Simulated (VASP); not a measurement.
# Ni (P1) in VASP: single point with PBE

Aim: the single point of Ni with PBE.

Everything below comes from runs of VASP 6.6.1. Logs are shortened: lines on timing, memory, paths and dates and some standing lists are left out, and cuts for length are marked.

## Step 1: The cell of the first run

The typed cell holds 4 atoms: a = 3.545 Å, b = 3.475 Å, c = 3.512 Å, α = 89.33°, β = 85.25°, γ = 94.11°.

## Step 2: Single point, PBE, collinear spin, ferromagnetic start

INCAR reads:

```
SYSTEM = Ni
ALGO = Normal
EDIFF = 1E-6
ENCUT = 600
GGA = PE
GGA_COMPAT = .FALSE.
ISIF = 2
ISMEAR = -1
ISPIN = 2
LASPH = .TRUE.
LCHARG = .FALSE.
LMAXMIX = 4
LORBIT = 11
LREAL = .FALSE.
LWAVE = .FALSE.
MAGMOM = 2 2 2 2
NBANDS = 32
NELM = 200
PREC = Accurate
SIGMA = 0.15
```

KPOINTS reads:

```
Automatic mesh
0
Gamma
  2 2 2
  0.5 0.5 0.5
```

POSCAR reads:

```
Ni
1.0
    3.5401920000     -0.1265120000      0.1467570000
   -0.1265120000      3.4731200000      0.0230700000
    0.1467570000      0.0230700000      3.5084380000
Ni
4
Direct
    0.7746400000      0.7769910000      0.1845000000
    0.6834530000      1.2742320000      0.7773510000
    1.2792570000      0.7810690000      0.6949980000
    1.2927330000      1.2676260000      0.1807030000
```

Potentials or basis: VASP PAW PBE potentials, release 64 (Ni).

The run is started by

```
> cat potpaw_PBE.64/Ni/POTCAR > POTCAR
> mpirun -np 1 vasp_std > vasp.out
```

OUTCAR:

```text
SYSTEM = Ni
   EDIFF = 1E-6
   ENCUT = 600
   GGA = PE
   ISIF = 2
   ISMEAR = -1
   ISPIN = 2
   LASPH = .TRUE.
   LORBIT = 11
   LREAL = .FALSE.
   NELM = 200
   PREC = Accurate

 ion  position               nearest neighbor table
   1  0.775  0.777  0.184-   2 2.29   2 2.29   4 2.37   3 2.38   3 2.40   4 2.41   4 2.50   3 2.56
                             3 2.63   4 2.64   2 2.69   2 2.73
   2  0.683  0.274  0.777-   4 1.90   3 2.19   1 2.29   1 2.29   3 2.38   4 2.61   3 2.65   4 2.68
                             1 2.69   1 2.73   3 2.81   4 2.88
   3  0.279  0.781  0.695-   2 2.19   1 2.38   2 2.38   1 2.40   4 2.42   4 2.45   4 2.46   4 2.55
                             1 2.56   1 2.63   2 2.65   2 2.81
   4  0.293  0.268  0.181-   2 1.90   1 2.37   1 2.41   3 2.42   3 2.45   3 2.46   1 2.50   3 2.55
                             2 2.61   1 2.64   2 2.68   2 2.88

  LATTYP: Found a triclinic cell.
 ALAT       =     8.4962414538
 B/A-ratio  =     0.9001261414
 C/A-ratio  =     1.2452890720
 COS(alpha) =     0.0030573422
 COS(beta)  =     0.6969584484
 COS(gamma) =     0.7165054304

  Lattice vectors:

 A1 = (   3.3731900000,  -3.6457720000,  -6.8931890000)
 A2 = (   6.9336270000,  -0.2760940000,  -3.2149240000)
 A3 = (  -3.5806820000,  -6.8658680000,  -7.2097730000)

Analysis of symmetry for initial positions (statically):
=====================================================================
 Subroutine PRICEL returns:
 Original cell was already a primitive cell.

 Routine SETGRP: Setting up the symmetry group for a
 triclinic supercell.

 Subroutine GETGRP returns: Found  1 space group operations
 (whereof  1 operations were pure point group operations)
 out of a pool of  2 trial point group operations.

The static configuration has the point symmetry C_1 .

Analysis of symmetry for dynamics (positions and initial velocities):
=====================================================================
 Subroutine PRICEL returns:
 Original cell was already a primitive cell.

 Routine SETGRP: Setting up the symmetry group for a
 triclinic supercell.

 Subroutine GETGRP returns: Found  1 space group operations
 (whereof  1 operations were pure point group operations)
 out of a pool of  2 trial point group operations.

The dynamic configuration has the point symmetry C_1 .

Analysis of structural, dynamic, and magnetic symmetry:
=====================================================================
 Subroutine PRICEL returns:
 Original cell was already a primitive cell.

 Routine SETGRP: Setting up the symmetry group for a
 triclinic supercell.

 Subroutine GETGRP returns: Found  1 space group operations
 (whereof  1 operations were pure point group operations)
 out of a pool of  2 trial point group operations.

The overall configuration has the point symmetry C_1 .

 Subroutine INISYM returns: Found  1 space group operations
 (whereof  1 operations are pure point group operations),
 and found     1 'primitive' translations

----------------------------------------------------------------------------------------

                                     Primitive cell

  volume of cell :      43.0043

  direct lattice vectors                    reciprocal lattice vectors
     3.540192000 -0.126512000  0.146757000     0.283336358  0.010400001 -0.011920268
    -0.126512000  3.473120000  0.023070000     0.010400001  0.288319868 -0.002330898
     0.146757000  0.023070000  3.508438000    -0.011920268 -0.002330898  0.285541075

  length of vectors
     3.545490417  3.475499971  3.511581843     0.283777632  0.288516792  0.285799285

  position of ions in fractional coordinates (direct lattice)
     0.774640000  0.776991000  0.184500000
     0.683453000  0.274232000  0.777351000
     0.279257000  0.781069000  0.694998000
     0.292733000  0.267626000  0.180703000

  ion indices of the primitive-cell ions
   primitive index   ion index
                 1           1
                 2           2
                 3           3
                 4           4

----------------------------------------------------------------------------------------

 KPOINTS: Automatic mesh

Automatic generation of k-mesh.
 Grid dimensions read from file:
 generate k-points for:    2    2    2

 Generating k-lattice:

  Cartesian coordinates                     Fractional coordinates (reciprocal lattice)
     0.141668179  0.005200000 -0.005960134     0.500000000 -0.000000000  0.000000000
     0.005200000  0.144159934 -0.001165449     0.000000000  0.500000000  0.000000000
    -0.005960134 -0.001165449  0.142770537     0.000000000  0.000000000  0.500000000

  Length of vectors
     0.141888816  0.144258396  0.142899642

  Shift w.r.t. Gamma in fractional coordinates (k-lattice)
     0.500000000  0.500000000  0.500000000

 Subroutine IBZKPT returns following result:
 ===========================================

 Found      4 irreducible k-points:

 Following reciprocal coordinates:
            Coordinates               Weight
  0.250000  0.250000  0.250000      2.000000
 -0.250000  0.250000  0.250000      2.000000
  0.250000 -0.250000  0.250000      2.000000
 -0.250000 -0.250000  0.250000      2.000000
   k-points           NKPTS =      4   k-points in BZ     NKDIM =      4   number of bands    NBANDS=     32
   number of dos      NEDOS =    301   number of ions     NIONS =      4
   total plane-waves  NPLWV =  21952
   dimension x,y,z NGX =    28 NGY =   28 NGZ =   28
   dimension x,y,z NGXF=    56 NGYF=   56 NGZF=   56
   ions per type =               4
   NGX,Y,Z   is equivalent  to a cutoff of  13.13, 13.39, 13.26 a.u.
   NGXF,Y,Z  is equivalent  to a cutoff of  26.26, 26.79, 26.51 a.u.
 SYSTEM =  Ni
   PREC   = accura    normal or accurate (medium, high low for compatibility)
   ISTART =      0    job   : 0-new  1-cont  2-samecut
   ICHARG =      2    charge: 1-file 2-atom 10-const
   ISPIN  =      2    spin polarized calculation?
   LNONCOLLINEAR =      F non collinear calculations
   LSORBIT =      F    spin-orbit coupling
   LASPH  =      T    aspherical Exc in radial PAW
   ENCUT  =  600.0 eV  44.10 Ry    6.64 a.u.   7.08  6.94  7.01*2*pi/ulx,y,z
   NELM   =    200;   NELMIN=  2; NELMDL= -5     # of ELM steps
   EDIFF  = 0.1E-05   stopping-criterion for ELM
   LREAL  =      F    real-space projection
   EDIFFG = 0.1E-04   stopping-criterion for IOM
   NSW    =      0    number of steps for IOM
   IBRION =     -1    ionic relax: 0-MD 1-quasi-New 2-CG
   NFREE  =      0    steps in history (QN), initial steepest desc. (CG)
   ISIF   =      2    stress and relaxation
   ISYM   =      2    0-nonsym 1-usesym 2-fastsym
   POTIM  = 0.5000    time-step for ionic-motion
   TEBEG  =    0.0;   TEEND  =   0.0 temperature during run
   PSTRESS=    0.0 pullay stress
   NELECT =      40.0000    total number of electrons
   NUPDOWN=      -1.0000    fix difference up-down
   EMIN   =  10.00;   EMAX   =-10.00  energy-range for DOS
   EFERMI =   0.00;   METHOD = LEGACY
   ISMEAR =    -1;   SIGMA  =   0.15  broadening in eV -4-tet -1-fermi 0-gaus
   EFERMI_NEDOS =   21; number of points for ismear=-14 and -15
   IALGO  =     38    algorithm
   IMIX   =      4    mixing-type and parameters
     AMIX     =   0.40;   BMIX     =  1.00
     AMIX_MAG =   1.60;   BMIX_MAG =  1.00
  volume/ion in A,a.u.               =      10.75        72.55
  Fermi-wavevector in a.u.,A,eV,Ry     =   1.598051  3.019879 34.746123  2.553768
  Thomas-Fermi vector in A             =   2.695562
   LORBIT       =     11    0 simple, 1 ext, 2 COOP (PROOUT), +10 PAW based schemes
   GGA     = PE    functional components
   LHFCALC =     F    Hartree Fock is set to
   AEXX    =    0.0000 exact exchange contribution
   IVDW    =     0    specifies the selected vdW correction
   LEPSILON=     F    determine dielectric tensor
   LRPA    =     F    only Hartree local field effects (RPA)
 spin polarized calculation
  energy-cutoff  :      600.00
  volume of cell :       43.00
 maximum number of plane-waves:      1437
   NGX = 15   NGY = 13   NGZ = 15

 number of electron      40.0000009 magnetization       1.4982062

 Free energy of the ion-electron system (eV)
  ---------------------------------------------------
  ext. energy  EPLUGINS =         0.00000000
  ---------------------------------------------------
  free energy    TOTEN  =       -20.68573182 eV

  energy without entropy =      -20.23655217  energy(sigma->0) =      -20.46114200

 E-fermi :   9.6919     XC(G=0): -13.2418

 val. band max:        9.6245261946   @ k =   0.2500  -0.2500   0.2500
 cond. band min:       9.6974885940   @ k =  -0.2500   0.2500   0.2500
 fundamental gap:      0.0729623994
 Fermi energy:         9.6919211415

 spin component 1

 k-point     1 :       0.2500    0.2500    0.2500
  band No.  band energies     occupation
      1       2.7270      1.00000
      2       4.9878      1.00000
      3       5.2572      1.00000
      4       5.5004      1.00000
      5       5.7091      1.00000
      6       5.9553      1.00000
[... 129 lines left out ...]
     31      26.3091      0.00000
     32      26.9413      0.00000
 Fermi energy:         9.6919211415

 spin component 2

 k-point     1 :       0.2500    0.2500    0.2500
  band No.  band energies     occupation
      1       2.7096      1.00000
      2       5.2544      1.00000
      3       5.5807      1.00000
      4       5.7778      1.00000
      5       5.9567      1.00000
      6       6.2043      1.00000
[... 129 lines left out ...]
     31      26.3472      0.00000
     32      26.9789      0.00000

------------------------ aborting loop because EDIFF is reached ----------------------------------------

  FORCE on cell =-STRESS in cart. coord.  units (eV):
  Direction    XX          YY          ZZ          XY          YZ          ZX
  --------------------------------------------------------------------------------------
  -------------------------------------------------------------------------------------
  Total        6.4857622      3.6327719      6.2918327      2.2688752      0.4180291     -6.9433121
  in kB      241.6346924    135.3431854    234.4096212     84.5296129     15.5741670   -258.6812493
  external PRESSURE =     203.7958330 kB  Pullay stress =       0.0000000 kB

 VOLUME and BASIS-vectors are now :
 -----------------------------------------------------------------------------
  energy-cutoff  :      600.00
  volume of cell :       43.00
      direct lattice vectors                 reciprocal lattice vectors
     3.540192000 -0.126512000  0.146757000     0.283336358  0.010400001 -0.011920268
    -0.126512000  3.473120000  0.023070000     0.010400001  0.288319868 -0.002330898
     0.146757000  0.023070000  3.508438000    -0.011920268 -0.002330898  0.285541075

 POSITION                                       TOTAL-FORCE (eV/Angst)
 -----------------------------------------------------------------------------------
      2.67115      2.60484      0.77892         0.330215     -0.086276      1.739689
      2.49894      0.88391      2.83392         6.812773      0.721197     -6.523520
      0.99180      2.69345      2.49736        -1.769026     -1.094798     -0.492556
      1.02899      0.89663      0.68312        -5.373961      0.459877      5.276386
 -----------------------------------------------------------------------------------
    total drift:                                0.000233     -0.000072      0.000391

  FREE ENERGIE OF THE ION-ELECTRON SYSTEM (eV)
  ---------------------------------------------------
  free  energy   TOTEN  =       -20.6857318232 eV

  energy  without entropy=      -20.2365521743  energy(sigma->0) =      -20.46114200

 total charge

# of ion       s       p       d       tot
------------------------------------------
    1        0.499   0.489   8.404   9.392
    2        0.555   0.564   8.474   9.593
    3        0.502   0.493   8.406   9.400
    4        0.536   0.543   8.446   9.526
--------------------------------------------------
tot          2.093   2.088  33.730  37.911

 magnetization (x)

# of ion       s       p       d       tot
------------------------------------------
    1       -0.008  -0.020   0.384   0.356
    2       -0.008  -0.017   0.413   0.388
    3       -0.008  -0.020   0.389   0.362
    4       -0.007  -0.019   0.441   0.415
--------------------------------------------------
tot         -0.031  -0.076   1.628   1.521
```

Wall time 31 s (1 thread of Intel Xeon 8481C, shared host); peak memory 0.17 GiB.

Results:

* Free energy: -20.6857 eV
* Pressure: 20.4 GPa
* Largest force: 9.460 eV/Å
* Net moment: 1.50 μB per cell
* Site moments: Ni +0.36, +0.39, +0.41 (each value once) μB
* Valence electrons inside the program's atomic spheres: Ni 9.39, 9.59, 9.40, 9.53

Forces in eV/Å, atoms in the order of the input:
```
Ni   0.330 -0.086  1.740
Ni   6.813  0.721 -6.524
Ni  -1.769 -1.095 -0.493
Ni  -5.374  0.460  5.276
```

Stress tensor (GPa, compression positive):
```
 24.16   8.45 -25.87
  8.45  13.53   1.56
-25.87   1.56  23.44
```

Levels at points of the mesh, in eV from the Fermi level:
Spin up:
| k point | band 18 | band 19 | band 20 | band 21 | band 22 | band 23 | band 24 | band 25 |
| --- | --- | --- | --- | --- | --- | --- | --- | --- |
| (0.25, 0.25, 0.25) | -0.75 | -0.59 | -0.44 | -0.22 | 2.11 | 2.28 | 2.77 | 7.04 |
Spin down:
```tsv
k point	band 15	band 16	band 17	band 18	band 19	band 20	band 21	band 22	band 23	band 24
(0.25, 0.25, 0.25)	-0.83	-0.73	-0.48	-0.30	-0.18	0.02	0.31	2.34	2.51	2.97
```

Caveat: the k points lie up to 0.91 Å⁻¹ apart, too coarse for converged energies, forces and pressures; forces of over 1 eV/Å act on the atoms, so gaps and moduli don't describe the material at rest.
